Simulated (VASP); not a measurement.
# Cu5Mo (P4/nmm) in VASP: notebook

Cu5Mo is run at these levels: PBE; tasks: relaxation of shape and atoms at fixed volume, single point.

All numbers are computed with VASP 6.6.1; they aren't measurements. Logs are shortened: lines on timing, memory, paths and dates and some standing lists are left out, and cuts for length are marked.

**1. The cell of the first run**

Symmetry: P4/nmm, No. 129, tetragonal system. The conventional cell has a = 2.656 Å, b = 2.656 Å, c = 22.794 Å, α = 90.00°, β = 90.00°, γ = 90.00°. Within 3.4 Å of Cu (site symmetry 4mm) lie 12 Cu at 2.61 to 2.66 Å. Within 3.4 Å of Cu (site symmetry 4mm) lie 12 Cu at 2.61 to 2.66 Å. Within 3.4 Å of Cu (site symmetry 4mm) lie 12 Cu at 2.61 to 2.66 Å. Cu (site symmetry 4mm) has 13 Cu at 2.62 to 3.76 Å and 4 Mo at 2.78 Å within 3.8 Å. Within 3.4 Å of Cu (site symmetry 4mm) lie 12 Cu at 2.61 to 2.66 Å. Within 3.5 Å of Mo (site symmetry 4mm) lie 8 Mo at 2.66 to 3.02 Å and 4 Cu at 2.78 Å.

**2. Relaxation of shape and atoms at fixed volume, PBE (13.40 Å³/atom)**

The input, INCAR:

```
SYSTEM = Cu5Mo
PREC = Accurate ; ENCUT = 600
EDIFF = 1E-7 ; ISMEAR = 0
SIGMA = 0.1 ; LREAL = .FALSE.
LASPH = .TRUE. ; NELM = 120
ALGO = Normal ; ISIF = 4
LWAVE = .FALSE. ; LCHARG = .FALSE.
GGA = PE ; IBRION = 2
NSW = 50 ; EDIFFG = -0.01
GGA_COMPAT = .FALSE. ; NELMIN = 4
KPAR = 4
```

The input, KPOINTS:

```
regular mesh
0
G
  12 12 2
  0 0 0
```

The input, POSCAR:

```
Cu5Mo
1.0
    2.6558999371      0.0000000000      0.0000000000
    0.0000000000      2.6558999371      0.0000000000
    0.0000000000      0.0000000000     22.7935765627
Cu Mo
10 2
Direct
    0.5000000000      0.0000000000      0.6986397801
    0.0000000000      0.5000000000      0.6192631198
    0.5000000000      0.0000000000      0.5397455762
    0.5000000000      0.0000000000      0.8583153093
    0.0000000000      0.5000000000      0.7780870925
    0.0000000000      0.5000000000      0.1416846907
    0.5000000000      0.0000000000      0.2219129075
    0.0000000000      0.5000000000      0.3013602199
    0.5000000000      0.0000000000      0.3807368802
    0.0000000000      0.5000000000      0.4602544238
    0.0000000000      0.5000000000      0.9481538310
    0.5000000000      0.0000000000      0.0518461690
```

Potentials or basis: VASP PAW PBE potentials, release 64 (Cu, Mo_sv).

Launch:

```
> cat potpaw_PBE.64/Cu/POTCAR potpaw_PBE.64/Mo_sv/POTCAR > POTCAR
> mpirun -np 4 vasp_std > vasp.out
```

OUTCAR:

```text
SYSTEM = Cu5Mo
   PREC = Accurate
   ENCUT = 600
   EDIFF = 1E-7
   ISMEAR = 0
   LREAL = .FALSE.
   LASPH = .TRUE.
   NELM = 120
   ISIF = 4
   GGA = PE
   IBRION = 2
   NSW = 50
   EDIFFG = -0.01
   NELMIN = 4

 ion  position               nearest neighbor table
   1  0.500  0.000  0.699-   2 2.61   2 2.61   2 2.61   2 2.61   5 2.61   5 2.61   5 2.61   5 2.61

   2  0.000  0.500  0.619-   1 2.61   1 2.61   1 2.61   1 2.61   3 2.61   3 2.61   3 2.61   3 2.61

   3  0.500  0.000  0.540-  10 2.61  10 2.61  10 2.61  10 2.61   2 2.61   2 2.61   2 2.61   2 2.61

   4  0.500  0.000  0.858-   5 2.62   5 2.62   5 2.62   5 2.62  11 2.78  11 2.78  11 2.78  11 2.78

   5  0.000  0.500  0.778-   1 2.61   1 2.61   1 2.61   1 2.61   4 2.62   4 2.62   4 2.62   4 2.62

   6  0.000  0.500  0.142-   7 2.62   7 2.62   7 2.62   7 2.62  12 2.78  12 2.78  12 2.78  12 2.78
[... 7 lines left out ...]
  10  0.000  0.500  0.460-   3 2.61   3 2.61   3 2.61   3 2.61   9 2.61   9 2.61   9 2.61   9 2.61

  11  0.000  0.500  0.948-   4 2.78   4 2.78   4 2.78   4 2.78  12 3.02  12 3.02  12 3.02  12 3.02

  12  0.500  0.000  0.052-   6 2.78   6 2.78   6 2.78   6 2.78  11 3.02  11 3.02  11 3.02  11 3.02

  LATTYP: Found a simple tetragonal cell.
 ALAT       =     2.6558999371
 C/A-ratio  =     8.5822422164

  Lattice vectors:

 A1 = (   2.6558999371,   0.0000000000,   0.0000000000)
 A2 = (   0.0000000000,   2.6558999371,   0.0000000000)
 A3 = (   0.0000000000,   0.0000000000,  22.7935765627)

Analysis of symmetry for initial positions (statically):
=====================================================================
 Subroutine PRICEL returns:
 Original cell was already a primitive cell.

 Routine SETGRP: Setting up the symmetry group for a
 simple tetragonal supercell.

 Subroutine GETGRP returns: Found 16 space group operations
 (whereof  8 operations were pure point group operations)
 out of a pool of 16 trial point group operations.

The static configuration has the point symmetry D_2d.
 The point group associated with its full space group is D_4h.

Analysis of symmetry for dynamics (positions and initial velocities):
=====================================================================
 Subroutine PRICEL returns:
 Original cell was already a primitive cell.

 Routine SETGRP: Setting up the symmetry group for a
 simple tetragonal supercell.

 Subroutine GETGRP returns: Found 16 space group operations
 (whereof  8 operations were pure point group operations)
 out of a pool of 16 trial point group operations.

The dynamic configuration has the point symmetry D_2d.
 The point group associated with its full space group is D_4h.

 Subroutine INISYM returns: Found 16 space group operations
 (whereof  8 operations are pure point group operations),
 and found     1 'primitive' translations

----------------------------------------------------------------------------------------

                                     Primitive cell

  volume of cell :     160.7814

  direct lattice vectors                    reciprocal lattice vectors
     2.655899937  0.000000000  0.000000000     0.376520209  0.000000000  0.000000000
     0.000000000  2.655899937  0.000000000     0.000000000  0.376520209  0.000000000
     0.000000000  0.000000000 22.793576563     0.000000000  0.000000000  0.043872009

  length of vectors
     2.655899937  2.655899937 22.793576563     0.376520209  0.376520209  0.043872009

  position of ions in fractional coordinates (direct lattice)
     0.500000000  0.000000000  0.698639780
     0.000000000  0.500000000  0.619263120
     0.500000000  0.000000000  0.539745576
     0.500000000  0.000000000  0.858315309
     0.000000000  0.500000000  0.778087093
     0.000000000  0.500000000  0.141684691
     0.500000000  0.000000000  0.221912907
     0.000000000  0.500000000  0.301360220
     0.500000000  0.000000000  0.380736880
     0.000000000  0.500000000  0.460254424
     0.000000000  0.500000000  0.948153831
     0.500000000  0.000000000  0.051846169

  ion indices of the primitive-cell ions
   primitive index   ion index
                 1           1
                 2           2
                 3           3
                 4           4
                 5           5
                 6           6
                 7           7
                 8           8
                 9           9
                10          10
                11          11
                12          12

----------------------------------------------------------------------------------------

 KPOINTS: regular mesh

Automatic generation of k-mesh.
 Grid dimensions read from file:
 generate k-points for:   12   12    2

 Generating k-lattice:

  Cartesian coordinates                     Fractional coordinates (reciprocal lattice)
     0.031376684  0.000000000  0.000000000     0.083333333  0.000000000  0.000000000
     0.000000000  0.031376684  0.000000000     0.000000000  0.083333333  0.000000000
     0.000000000  0.000000000  0.021936005     0.000000000  0.000000000  0.500000000

  Length of vectors
     0.031376684  0.031376684  0.021936005

  Shift w.r.t. Gamma in fractional coordinates (k-lattice)
     0.000000000  0.000000000  0.000000000

 Subroutine IBZKPT returns following result:
 ===========================================

 Found     56 irreducible k-points:

 Following reciprocal coordinates:
            Coordinates               Weight
  0.000000  0.000000  0.000000      1.000000
  0.083333  0.000000  0.000000      4.000000
  0.166667  0.000000  0.000000      4.000000
  0.250000  0.000000  0.000000      4.000000
  0.333333  0.000000  0.000000      4.000000
  0.416667  0.000000  0.000000      4.000000
[... 16 lines left out ...]
  0.333333  0.333333  0.000000      4.000000
  0.416667  0.333333  0.000000      8.000000
 [... further k-points ...]
   k-points           NKPTS =     56   k-points in BZ     NKDIM =     56   number of bands    NBANDS=     82
   number of dos      NEDOS =    301   number of ions     NIONS =     12
   total plane-waves  NPLWV = 110592
   dimension x,y,z NGX =    24 NGY =   24 NGZ =  192
   dimension x,y,z NGXF=    48 NGYF=   48 NGZF=  384
   ions per type =              10   2
   NGX,Y,Z   is equivalent  to a cutoff of  15.02, 15.02, 14.00 a.u.
   NGXF,Y,Z  is equivalent  to a cutoff of  30.05, 30.05, 28.01 a.u.
 SYSTEM =  Cu5Mo
   PREC   = accura    normal or accurate (medium, high low for compatibility)
   ISTART =      0    job   : 0-new  1-cont  2-samecut
   ICHARG =      2    charge: 1-file 2-atom 10-const
   ISPIN  =      1    spin polarized calculation?
   LNONCOLLINEAR =      F non collinear calculations
   LSORBIT =      F    spin-orbit coupling
   LASPH  =      T    aspherical Exc in radial PAW
   ENCUT  =  600.0 eV  44.10 Ry    6.64 a.u.   5.30  5.30 45.52*2*pi/ulx,y,z
   NELM   =    120;   NELMIN=  4; NELMDL= -5     # of ELM steps
   EDIFF  = 0.1E-06   stopping-criterion for ELM
   LREAL  =      F    real-space projection
   EDIFFG = -.1E-01   stopping-criterion for IOM
   NSW    =     50    number of steps for IOM
   IBRION =      2    ionic relax: 0-MD 1-quasi-New 2-CG
   NFREE  =      1    steps in history (QN), initial steepest desc. (CG)
   ISIF   =      4    stress and relaxation
   ISYM   =      2    0-nonsym 1-usesym 2-fastsym
   POTIM  = 0.5000    time-step for ionic-motion
   TEBEG  =    0.0;   TEEND  =   0.0 temperature during run
   PSTRESS=    0.0 pullay stress
   NELECT =     138.0000    total number of electrons
   NUPDOWN=      -1.0000    fix difference up-down
   EMIN   =  10.00;   EMAX   =-10.00  energy-range for DOS
   EFERMI =   0.00;   METHOD = LEGACY
   ISMEAR =     0;   SIGMA  =   0.10  broadening in eV -4-tet -1-fermi 0-gaus
   EFERMI_NEDOS =   21; number of points for ismear=-14 and -15
   IALGO  =     38    algorithm
   IMIX   =      4    mixing-type and parameters
     AMIX     =   0.40;   BMIX     =  1.00
     AMIX_MAG =   1.60;   BMIX_MAG =  1.00
  volume/ion in A,a.u.               =      13.40        90.42
  Fermi-wavevector in a.u.,A,eV,Ry     =   1.555808  2.940050 32.933410  2.420537
  Thomas-Fermi vector in A             =   2.659695
   LORBIT       =      0    0 simple, 1 ext, 2 COOP (PROOUT), +10 PAW based schemes
   GGA     = PE    functional components
   LHFCALC =     F    Hartree Fock is set to
   AEXX    =    0.0000 exact exchange contribution
   IVDW    =     0    specifies the selected vdW correction
   LEPSILON=     F    determine dielectric tensor
   LRPA    =     F    only Hartree local field effects (RPA)
 conjugate gradient relaxation of ions
 non-spin polarized calculation
 Gauss-broadening in eV      SIGMA  =   0.10
  energy-cutoff  :      600.00
  volume of cell :      160.78
 maximum number of plane-waves:      5410
 NGX is ok and might be reduce to    24

--------------------------------------- Ionic step        1  -------------------------------------------

 number of electron     138.0000041 magnetization

 Free energy of the ion-electron system (eV)
  ---------------------------------------------------
  ext. energy  EPLUGINS =         0.00000000
  ---------------------------------------------------
  free energy    TOTEN  =       -58.14296204 eV

  energy without entropy =      -58.11116061  energy(sigma->0) =      -58.12706133

------------------------ aborting loop because EDIFF is reached ----------------------------------------

  FORCE on cell =-STRESS in cart. coord.  units (eV):
  Direction    XX          YY          ZZ          XY          YZ          ZX
  --------------------------------------------------------------------------------------
  -------------------------------------------------------------------------------------
  Total       -7.7055662     -7.7055662     -7.3896089      0.0000000      0.0000000      0.0000000
  in kB      -76.7855046    -76.7855046    -73.6370090      0.0000000      0.0000000      0.0000000
  external PRESSURE =     -75.7360061 kB  Pullay stress =       0.0000000 kB
[... 119 lines left out ...]
  FREE ENERGIE OF THE ION-ELECTRON SYSTEM (eV)
  ---------------------------------------------------
  free  energy   TOTEN  =       -58.1449374276 eV

  energy  without entropy=      -58.1139867855  energy(sigma->0) =      -58.12946211

[... ionic steps 4 to 10 ...]

--------------------------------------- Ionic step       11  -------------------------------------------

 number of electron     138.0000052 magnetization

------------------------ aborting loop because EDIFF is reached ----------------------------------------

  FORCE on cell =-STRESS in cart. coord.  units (eV):
  Direction    XX          YY          ZZ          XY          YZ          ZX
  --------------------------------------------------------------------------------------
  -------------------------------------------------------------------------------------
  Total       -7.4153353     -7.4153353     -7.3824733      0.0000000     -0.0000000     -0.0000000
  in kB      -73.8933712    -73.8933712    -73.5659033      0.0000000     -0.0000000     -0.0000000
  external PRESSURE =     -73.7842152 kB  Pullay stress =       0.0000000 kB
[... 77 lines left out ...]
  energy  without entropy=      -58.1160855128  energy(sigma->0) =      -58.13133259

--------------------------------------- Ionic step       13  -------------------------------------------

 number of electron     138.0000053 magnetization

 Free energy of the ion-electron system (eV)
  ---------------------------------------------------
  ext. energy  EPLUGINS =         0.00000000
  ---------------------------------------------------
  free energy    TOTEN  =       -58.14660735 eV

  energy without entropy =      -58.11602504  energy(sigma->0) =      -58.13131619

 E-fermi :   7.6764     XC(G=0): -12.4376

 val. band max:        7.6613294466   @ k =   0.2500   0.0833   0.5000
 cond. band min:       7.6790094415   @ k =   0.4167   0.3333   0.0000
 fundamental gap:      0.0176799949
 Fermi energy:         7.6764314898

 k-point     1 :       0.0000    0.0000    0.0000
  band No.  band energies     occupation
      1     -53.5280      2.00000
      2     -53.4569      2.00000
      3     -27.8007      2.00000
      4     -27.3599      2.00000
      5     -26.9347      2.00000
      6     -26.9347      2.00000
[... 2005 lines left out ...]
     80      12.9743      0.00000
     81      13.1882      0.00000

 [... further k-points ...]

 [bands above 81 left out]

------------------------ aborting loop because EDIFF is reached ----------------------------------------

  FORCE on cell =-STRESS in cart. coord.  units (eV):
  Direction    XX          YY          ZZ          XY          YZ          ZX
  --------------------------------------------------------------------------------------
  -------------------------------------------------------------------------------------
  Total       -7.4006336     -7.4006336     -7.4002583      0.0000000     -0.0000000     -0.0000000
  in kB      -73.7468695    -73.7468695    -73.7431305      0.0000000     -0.0000000     -0.0000000
  external PRESSURE =     -73.7456232 kB  Pullay stress =       0.0000000 kB
[... 27 lines left out ...]
  FREE ENERGIE OF THE ION-ELECTRON SYSTEM (eV)
  ---------------------------------------------------
  free  energy   TOTEN  =       -58.1466073495 eV

  energy  without entropy=      -58.1160250351  energy(sigma->0) =      -58.13131619

 reached required accuracy - stopping structural energy minimisation
```

It took 65 min on 4 MPI ranks of Intel Xeon Platinum 8259CL at 2.50GHz (Skylake/Cascade Lake), shared host; peak memory 0.8 GiB.

What came out:

```
Free energy                  : -58.1466 eV
Energy gained by relaxing    : 0.3 meV/atom
Ionic steps                  : 13
Pressure after relaxing      : -7.4 GPa
Largest force after relaxing : 0.006 eV/Å
Band gap on the k mesh       : zero (bands 69 and 70 overlap by 3.89 eV)
```

Forces on the atoms (eV/Å):
```
Cu   0.000  0.000  0.002
Cu   0.000  0.000 -0.003
Cu   0.000  0.000 -0.001
Cu   0.000  0.000 -0.002
Cu   0.000  0.000 -0.001
Cu   0.000  0.000  0.002
Cu   0.000  0.000  0.001
Cu   0.000  0.000 -0.002
Cu   0.000  0.000  0.003
Cu   0.000  0.000  0.001
Mo   0.000  0.000  0.006
Mo   0.000  0.000 -0.006
```

The path:
| step | energy change (eV) | largest force (eV/Å) | pressure (GPa) | volume (Å³) |
| --- | --- | --- | --- | --- |
| 1 | 0.0000 | 0.0730 | -7.57 | 160.78 |
| 2 | -0.0009 | 0.0535 | -7.54 | 160.78 |
| 3 | -0.0020 | 0.0624 | -7.45 | 160.78 |
| 4 | -0.0027 | 0.0297 | -7.43 | 160.78 |
| 5 | -0.0029 | 0.0314 | -7.40 | 160.78 |
| 6 | -0.0029 | 0.0317 | -7.40 | 160.78 |
| 7 | -0.0031 | 0.0217 | -7.40 | 160.78 |
| 8 | -0.0033 | 0.0206 | -7.38 | 160.78 |
| 9 | -0.0035 | 0.0124 | -7.39 | 160.78 |
| 10 | -0.0036 | 0.0139 | -7.38 | 160.78 |
| 11 | -0.0036 | 0.0106 | -7.38 | 160.78 |
| 12 | -0.0036 | 0.0132 | -7.36 | 160.78 |
| 13 | -0.0036 | 0.0064 | -7.37 | 160.78 |

Final structure:
```
CELL_PARAMETERS angstrom
2.64797 0.00000 0.00000
0.00000 2.64797 0.00000
0.00000 0.00000 22.93031
ATOMIC_POSITIONS crystal
Cu 0.50000 0.00000 0.69937
Cu 0.00000 0.50000 0.61975
Cu 0.50000 0.00000 0.53992
Cu 0.50000 0.00000 0.85950
Cu 0.00000 0.50000 0.77907
Cu 0.00000 0.50000 0.14050
Cu 0.50000 0.00000 0.22093
Cu 0.00000 0.50000 0.30063
Cu 0.50000 0.00000 0.38025
Cu 0.00000 0.50000 0.46008
Mo 0.00000 0.50000 0.94872
Mo 0.50000 0.00000 0.05128
```

[end of part 1 of 2]

The gap in the log of VASP goes by the Fermi energy; the results here count the filled bands.